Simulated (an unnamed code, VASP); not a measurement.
MgCd5S6 in VASP and in the unnamed code

```
Mg Cd S
1.0
     4.03463    0.00000    0.00000
    -2.01731    3.49409    0.00000
     0.00000    0.00000   19.76555
Mg Cd S
1 5 6
Direct
  0.00000 0.00000 0.50000
  0.00000 0.00000 0.00000
  0.33333 0.66667 0.83333
  0.66667 0.33333 0.66667
  0.33333 0.66667 0.33333
  0.66667 0.33333 0.16667
  0.66667 0.33333 0.91667
  0.00000 0.00000 0.75000
  0.33333 0.66667 0.58333
  0.66667 0.33333 0.41667
  0.00000 0.00000 0.25000
  0.33333 0.66667 0.08333
```

Alike in both runs: task single point; functional PBE; k mesh 6 × 6 × 1; occupations gaussian, width 0.1 eV; no spin polarisation.

|  | VASP | unnamed code |
| --- | --- | --- |
| version | VASP 6.6.1 | unnamed code |
| potentials or method | VASP PAW PBE potentials, release 64 (Mg, Cd, S) | scalar-relativistic, plane waves, PAW |
| plane-wave cutoff (eV) | 600 | 420 |
| valence electrons in the cell | 98 | 146 |

The unnamed code gave:

- gap on the k mesh at the Fermi level (eV): 0.46
- least direct gap on the mesh (eV): 0.51
- pressure (GPa): -7.1
- rms of the force components (eV/Å): 0.090

Q: Which values does VASP return?

A: gap on the k mesh at the Fermi level (eV): 0.46; least direct gap on the mesh (eV): 0.50; pressure (GPa): -6.9; rms of the force components (eV/Å): 0.098.

Atom by atom the forces differ by 0.007 eV/Å (rms over components). With one functional, cell and mesh, what is left measures potentials, basis and numerics. VASP's potentials hold 98 valence electrons a cell and the unnamed code's 146, so a difference there can come from the potentials and not from the codes.

Time and hardware:

|  | VASP | unnamed code |
| --- | --- | --- |
| wall time | not given | 12 s |
| run on | 1 core | 1 thread |
| processor | virtual AMD Turin | Intel Xeon Platinum 8259CL (Skylake/Cascade Lake) |
| launch command | `mpirun -np 1 vasp_std > vasp.out` | `dft run input.yaml --threads 1 --pin off --max-ram 2560MiB --backend cpu --events-out ev --progress --plain --runs-dir out` |

Each time is that of a single run on a shared host, so it is rough. A time includes anything else that the run computed. The unnamed code was a development build.
